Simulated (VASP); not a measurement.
# GaSb (F-43m) in VASP: single point with PBE

Aim: the single point of GaSb with PBE.

Program: VASP 6.6.1. These are calculated values, not measurements. Logs are shortened: lines on timing, memory, paths and dates and some standing lists are left out, and cuts for length are marked.

## (1) The cell of the first run

Symmetry: F-43m, No. 216, cubic system. The conventional cell has a = 6.214 Å, b = 6.214 Å, c = 6.214 Å, α = 90.00°, β = 90.00°, γ = 90.00°. Within 3.5 Å of Ga (site symmetry -43m) lie 4 Sb at 2.69 Å. Sb (site symmetry -43m) has 4 Ga at 2.69 Å within 3.5 Å.

## (2) Single point, PBE

The input, POSCAR:

```
GaSb
1.0
    0.0000000000      3.1070294876      3.1070294876
    3.1070294876      0.0000000000      3.1070294876
    3.1070294876      3.1070294876      0.0000000000
Ga Sb
1 1
Direct
    0.0000000000      0.0000000000      0.0000000000
    0.2500000000      0.2500000000      0.2500000000
```

The input, INCAR.step1:

```
SYSTEM = GaSb
PREC = Accurate
ENCUT = 400
EDIFF = 1E-6
ISMEAR = 0
SIGMA = 0.1
LREAL = .False.
LASPH = .True.
NELM = 120
ALGO = Normal
ISIF = 2
LWAVE = .False.
LCHARG = .True.
GGA = PE
NBANDS = 16
GGA_COMPAT = .False.
NEDOS = 2001
LORBIT = 11
```

The input, KPOINTS.step1:

```
Automatic mesh
0
Gamma
  12 12 12
  0 0 0
```

The input, INCAR.step2:

```
SYSTEM = GaSb
PREC = Accurate
ENCUT = 400
EDIFF = 1E-6
ISMEAR = -5
SIGMA = 0.1
LREAL = .False.
LASPH = .True.
NELM = 120
ALGO = Normal
ISIF = 2
LWAVE = .False.
LCHARG = .False.
GGA = PE
LORBIT = 11
NEDOS = 1001
ICHARG = 11
GGA_COMPAT = .False.
```

The input, KPOINTS.step2:

```
Automatic mesh
0
Gamma
  18 18 18
  0 0 0
```

Potentials or basis: VASP PAW PBE potentials, release 64 (Ga_d, Sb).

Run with:

```console
$ cat potpaw_PBE.64/Ga_d/POTCAR potpaw_PBE.64/Sb/POTCAR > POTCAR
$ cp INCAR.step1 INCAR
$ cp KPOINTS.step1 KPOINTS
$ mpirun -np 1 vasp_std > vasp.out
$ cp INCAR.step2 INCAR
$ cp KPOINTS.step2 KPOINTS
$ mpirun -np 1 vasp_std > vasp.out
```

OUTCAR:

```text
SYSTEM = GaSb
   PREC = Accurate
   ENCUT = 400
   EDIFF = 1E-6
   ISMEAR = -5
   LREAL = .False.
   LASPH = .True.
   NELM = 120
   ISIF = 2
   GGA = PE
   LORBIT = 11
   ICHARG = 11

 ion  position               nearest neighbor table
   1  0.000  0.000  0.000-   2 2.69   2 2.69   2 2.69   2 2.69
   2  0.250  0.250  0.250-   1 2.69   1 2.69   1 2.69   1 2.69

  LATTYP: Found a face centered cubic cell.
 ALAT       =     6.2140589752

  Lattice vectors:

 A1 = (   0.0000000000,   3.1070294876,   3.1070294876)
 A2 = (   3.1070294876,   0.0000000000,   3.1070294876)
 A3 = (   3.1070294876,   3.1070294876,   0.0000000000)

Analysis of symmetry for initial positions (statically):
=====================================================================
 Subroutine PRICEL returns:
 Original cell was already a primitive cell.

 Routine SETGRP: Setting up the symmetry group for a
 face centered cubic supercell.

 Subroutine GETGRP returns: Found 24 space group operations
 (whereof 24 operations were pure point group operations)
 out of a pool of 48 trial point group operations.

The static configuration has the point symmetry T_d .

Analysis of symmetry for dynamics (positions and initial velocities):
=====================================================================
 Subroutine PRICEL returns:
 Original cell was already a primitive cell.

 Routine SETGRP: Setting up the symmetry group for a
 face centered cubic supercell.

 Subroutine GETGRP returns: Found 24 space group operations
 (whereof 24 operations were pure point group operations)
 out of a pool of 48 trial point group operations.

The dynamic configuration has the point symmetry T_d .

 Subroutine INISYM returns: Found 24 space group operations
 (whereof 24 operations are pure point group operations),
 and found     1 'primitive' translations

----------------------------------------------------------------------------------------

                                     Primitive cell

  volume of cell :      59.9882

  direct lattice vectors                    reciprocal lattice vectors
     0.000000000  3.107029488  3.107029488    -0.160925412  0.160925412  0.160925412
     3.107029488  0.000000000  3.107029488     0.160925412 -0.160925412  0.160925412
     3.107029488  3.107029488  0.000000000     0.160925412  0.160925412 -0.160925412

  length of vectors
     4.394003240  4.394003240  4.394003240     0.278730990  0.278730990  0.278730990

  position of ions in fractional coordinates (direct lattice)
     0.000000000  0.000000000  0.000000000
     0.250000000  0.250000000  0.250000000

  ion indices of the primitive-cell ions
   primitive index   ion index
                 1           1
                 2           2

----------------------------------------------------------------------------------------

 KPOINTS: Automatic mesh

Automatic generation of k-mesh.
 Grid dimensions read from file:
 generate k-points for:   18   18   18

 Generating k-lattice:

  Cartesian coordinates                     Fractional coordinates (reciprocal lattice)
    -0.008940301  0.008940301  0.008940301     0.055555556  0.000000000  0.000000000
     0.008940301 -0.008940301  0.008940301     0.000000000  0.055555556  0.000000000
     0.008940301  0.008940301 -0.008940301     0.000000000  0.000000000  0.055555556

  Length of vectors
     0.015485055  0.015485055  0.015485055

  Shift w.r.t. Gamma in fractional coordinates (k-lattice)
     0.000000000  0.000000000  0.000000000

 TETIRR: Found    806 inequivalent tetrahedra from    34992

 Subroutine IBZKPT returns following result:
 ===========================================

 Found    195 irreducible k-points:

 Following reciprocal coordinates:
            Coordinates               Weight
  0.000000  0.000000  0.000000      1.000000
  0.055556  0.000000  0.000000      8.000000
  0.111111  0.000000  0.000000      8.000000
  0.166667  0.000000  0.000000      8.000000
  0.222222  0.000000  0.000000      8.000000
  0.277778  0.000000  0.000000      8.000000
[... 16 lines left out ...]
 -0.277778  0.055556  0.000000     24.000000
 -0.222222  0.055556  0.000000     24.000000
 [... further k-points ...]
   k-points           NKPTS =    195   k-points in BZ     NKDIM =    195   number of bands    NBANDS=     13
   number of dos      NEDOS =   1001   number of ions     NIONS =      2
   total plane-waves  NPLWV =  27000
   dimension x,y,z NGX =    30 NGY =   30 NGZ =   30
   dimension x,y,z NGXF=    60 NGYF=   60 NGZF=   60
   ions per type =               1   1
   NGX,Y,Z   is equivalent  to a cutoff of  11.35, 11.35, 11.35 a.u.
   NGXF,Y,Z  is equivalent  to a cutoff of  22.70, 22.70, 22.70 a.u.
 SYSTEM =  GaSb
   PREC   = accura    normal or accurate (medium, high low for compatibility)
   ISTART =      0    job   : 0-new  1-cont  2-samecut
   ICHARG =     11    charge: 1-file 2-atom 10-const
   ISPIN  =      1    spin polarized calculation?
   LNONCOLLINEAR =      F non collinear calculations
   LSORBIT =      F    spin-orbit coupling
   LASPH  =      T    aspherical Exc in radial PAW
   ENCUT  =  400.0 eV  29.40 Ry    5.42 a.u.   7.17  7.17  7.17*2*pi/ulx,y,z
   NELM   =    120;   NELMIN=  2; NELMDL=  0     # of ELM steps
   EDIFF  = 0.1E-05   stopping-criterion for ELM
   LREAL  =      F    real-space projection
[... 7 lines left out ...]
   TEBEG  =    0.0;   TEEND  =   0.0 temperature during run
   PSTRESS=    0.0 pullay stress
   NELECT =      18.0000    total number of electrons
   NUPDOWN=      -1.0000    fix difference up-down
   EMIN   =  10.00;   EMAX   =-10.00  energy-range for DOS
   EFERMI =   0.00;   METHOD = LEGACY
   ISMEAR =    -5;   SIGMA  =   0.10  broadening in eV -4-tet -1-fermi 0-gaus
   EFERMI_NEDOS =   21; number of points for ismear=-14 and -15
   IALGO  =     38    algorithm
   IMIX   =      4    mixing-type and parameters
     AMIX     =   0.40;   BMIX     =  1.00
     AMIX_MAG =   1.60;   BMIX_MAG =  1.00
  volume/ion in A,a.u.               =      29.99       202.41
  Fermi-wavevector in a.u.,A,eV,Ry     =   1.095999  2.071138 16.343516  1.201215
  Thomas-Fermi vector in A             =   2.232333
   LORBIT       =     11    0 simple, 1 ext, 2 COOP (PROOUT), +10 PAW based schemes
   GGA     = PE    functional components
   LHFCALC =     F    Hartree Fock is set to
   AEXX    =    0.0000 exact exchange contribution
   IVDW    =     0    specifies the selected vdW correction
   LEPSILON=     F    determine dielectric tensor
   LRPA    =     F    only Hartree local field effects (RPA)
 non-spin polarized calculation
 Fermi weights with tetrahedron method with Bloechl corrections
  energy-cutoff  :      400.00
  volume of cell :       59.99
 maximum number of plane-waves:      1113
 NGX is ok and might be reduce to    30

 number of electron      18.0000017 magnetization

 Free energy of the ion-electron system (eV)
  ---------------------------------------------------
  ext. energy  EPLUGINS =         0.00000000
  ---------------------------------------------------
  free energy    TOTEN  =        -7.37178009 eV

  energy without entropy =       -7.37178009  energy(sigma->0) =       -7.37178009

 E-fermi :   4.4035     XC(G=0):  -8.8868

 val. band max:        4.4035159341   @ k =   0.0000   0.0000   0.0000
 cond. band min:       4.4035162520   @ k =   0.0000   0.0000   0.0000
 fundamental gap:      0.0000003179
 Fermi energy:         4.4034869157

 k-point     1 :       0.0000    0.0000    0.0000
  band No.  band energies     occupation
      1     -10.5430      2.00000
      2     -10.5430      2.00000
      3     -10.5430      2.00000
      4     -10.4993      2.00000
      5     -10.4993      2.00000
      6      -6.7584      2.00000
      7       4.1120      2.00000
      8       4.4035      2.00000
      9       4.4035      2.00000
     10       4.4035      0.00000
     11       7.1902      0.00000
     12       7.1902      0.00000
     13       7.1902      0.00000

 k-point     2 :       0.0556    0.0000    0.0000
  band No.  band energies     occupation
      1     -10.5438      2.00000
      2     -10.5428      2.00000
      3     -10.5428      2.00000
      4     -10.4994      2.00000
      5     -10.4994      2.00000
      6      -6.7283      2.00000
      7       3.4343      2.00000
      8       4.3509      2.00000
      9       4.3509      2.00000
     10       4.9114      0.00000
     11       7.2635      0.00000
     12       7.2635      0.00000
     13       7.2783      0.00000

 k-point     3 :       0.1111    0.0000    0.0000
  band No.  band energies     occupation
      1     -10.5457      2.00000
      2     -10.5418      2.00000
      3     -10.5418      2.00000
      4     -10.4995      2.00000
      5     -10.4995      2.00000
      6      -6.6390      2.00000
      7       2.5693      2.00000
      8       4.2130      2.00000
      9       4.2130      2.00000
     10       5.2373      0.00000
     11       7.4553      0.00000
     12       7.4553      0.00000
     13       7.6175      0.00000
[... 305 lines left out ...]
 k-point    23 :      -0.2778    0.0556    0.0000
  band No.  band energies     occupation
      1     -10.5582      2.00000
      2     -10.5369      2.00000
      3     -10.5361      2.00000
      4     -10.5002      2.00000
      5     -10.4993      2.00000
      6      -5.9443      2.00000
      7      -0.1903      2.00000
      8       3.1879      2.00000
      9       3.7106      2.00000
     10       5.2757      0.00000
     11       8.0186      0.00000
     12       8.2170      0.00000
     13       9.9853      0.00000

 k-point    24 :      -0.2222    0.0556    0.0000
  band No.  band energies     occupation
      1     -10.5544      2.00000
      2     -10.5385      2.00000
      3     -10.5376      2.00000
      4     -10.5003      2.00000
      5     -10.4994      2.00000
      6      -6.1941      2.00000
      7       0.5543      2.00000
      8       3.3530      2.00000
      9       3.8984      2.00000
     10       5.3992      0.00000
     11       7.8537      0.00000
     12       8.0851      0.00000
     13       9.2744      0.00000

 [... further k-points ...]

------------------------ aborting loop because EDIFF is reached ----------------------------------------

  FORCE on cell =-STRESS in cart. coord.  units (eV):
  Direction    XX          YY          ZZ          XY          YZ          ZX
  --------------------------------------------------------------------------------------
  -------------------------------------------------------------------------------------
  Total       -0.0706671     -0.0706671     -0.0706671     -0.0000000      0.0000000     -0.0000000
  in kB       -1.8873913     -1.8873913     -1.8873913     -0.0000000      0.0000000     -0.0000000
  external PRESSURE =      -1.8873913 kB  Pullay stress =       0.0000000 kB

 VOLUME and BASIS-vectors are now :
 -----------------------------------------------------------------------------
  energy-cutoff  :      400.00
  volume of cell :       59.99
      direct lattice vectors                 reciprocal lattice vectors
     0.000000000  3.107029488  3.107029488    -0.160925412  0.160925412  0.160925412
     3.107029488  0.000000000  3.107029488     0.160925412 -0.160925412  0.160925412
     3.107029488  3.107029488  0.000000000     0.160925412  0.160925412 -0.160925412

 POSITION                                       TOTAL-FORCE (eV/Angst)
 -----------------------------------------------------------------------------------
      0.00000      0.00000      0.00000         0.000000      0.000000      0.000000
      1.55351      1.55351      1.55351        -0.000000     -0.000000     -0.000000
 -----------------------------------------------------------------------------------
    total drift:                               -0.000000     -0.000000     -0.000000

  FREE ENERGIE OF THE ION-ELECTRON SYSTEM (eV)
  ---------------------------------------------------
  free  energy   TOTEN  =        -7.3717800886 eV

  energy  without entropy=       -7.3717800886  energy(sigma->0) =       -7.37178009

 total charge

# of ion       s       p       d       tot
------------------------------------------
    1        0.913   0.722   9.957  11.592
    2        1.135   1.311   0.025   2.470
--------------------------------------------------
tot          2.047   2.033   9.982  14.062
```

Wall time 60 s (1 thread of Intel Xeon 8481C, shared host); peak memory 0.25 GiB.

What came out:

* Valence electrons inside the program's atomic spheres: Ga 11.59; Sb 2.47

Levels at points of the mesh, in eV from the Fermi level:
| k point | band 7 | band 8 | band 9 | band 10 | band 11 | band 12 |
| --- | --- | --- | --- | --- | --- | --- |
| (0.00, 0.00, 0.00) | -0.29 | 0.00 | 0.00 | 0.00 | 2.79 | 2.79 |
| (0.50, 0.00, 0.00) | -6.14 | -1.08 | -1.08 | 0.31 | 3.75 | 3.75 |
| (0.50, 0.50, 0.00) | -6.61 | -2.41 | -2.41 | 0.95 | 1.34 | 8.38 |

Caveat: spin-orbit coupling is left out, which moves the levels of the heavy elements.
